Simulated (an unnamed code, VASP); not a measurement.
Rb: VASP beside the unnamed code

INCAR

```
ALGO = Normal
EDIFF = 1E-6
ENCUT = 500
GGA = PE
GGA_COMPAT = F
ISIF = 2
ISMEAR = 0
LASPH = T
LCHARG = F
LREAL = F
LWAVE = F
NBANDS = 16
NELM = 120
PREC = Accurate
SIGMA = 0.1
```

Contents of KPOINTS:

```
k-points
0
Gamma
  10 10 6
```

File POSCAR:

```
Rb
1.0
    4.2254630172     -0.0591119744      0.2352888393
   -0.0606159863      4.7402012490      0.0887502359
   -1.5976513908     -2.1565036180      7.8446566932
Rb
2
Direct
    0.3866258135      0.6146807839      0.7374982012
    0.6133741865      0.3853192161      0.2625017988
```

Input for the unnamed code:

```yaml
crystal:
  lattice:
    - [4.2254630172, -0.0591119744, 0.2352888393]
    - [-0.0606159863, 4.740201249, 0.0887502359]
    - [-1.5976513908, -2.156503618, 7.8446566932]
  atoms:
    - { symbol: Rb, position: [0.3866258135, 0.6146807839, 0.7374982012] }
    - { symbol: Rb, position: [0.6133741865, 0.3853192161, 0.2625017988] }
basis:
  ecutwfc: 420
kpoints:
  mp_grid: { grid: [10, 10, 6] }
hamiltonian:
  xc: pbe
scf:
  occupations: { method: gaussian, width: 0.1 }
output:
  forces: true
  stress: true
  eigenvalues: true
  populations: true
```

Alike in both runs: task single point; functional PBE; k mesh 10 × 10 × 6; occupations gaussian, width 0.1 eV; no spin polarisation.

```csv
,VASP,unnamed code
version,VASP 6.6.1,unnamed code
potentials or method,"VASP PAW PBE potentials, release 64 (Rb_sv)","scalar-relativistic, plane waves, PAW"
plane-wave cutoff (eV),500,420
valence electrons in the cell,18,18
```

```csv
,VASP,unnamed code,unnamed code less VASP
gap on the k mesh at the Fermi level (eV),none,none,-
pressure (GPa),0.7,0.7,+0.01
"traceless stress, the component that is largest in VASP (GPa)",-0.71,-0.71,0.000
rms of the force components (eV/Å),0.124,0.124,-0.0006
```

Atom by atom the forces differ by 0.001 eV/Å (rms over components). A gap of «none» marks a metal or a gap that the smearing closes.

Cost of the runs:

- unnamed code: 69 s of wall time on 1 thread (processor not recorded), started by `dft run input.yaml --threads 1 --pin off --max-ram 1331MiB --backend cpu --events-out ev --progress --plain --runs-dir out`.

Each time is that of a single run on a shared host, so it is rough. A time includes anything else that the run computed. The unnamed code was a development build.
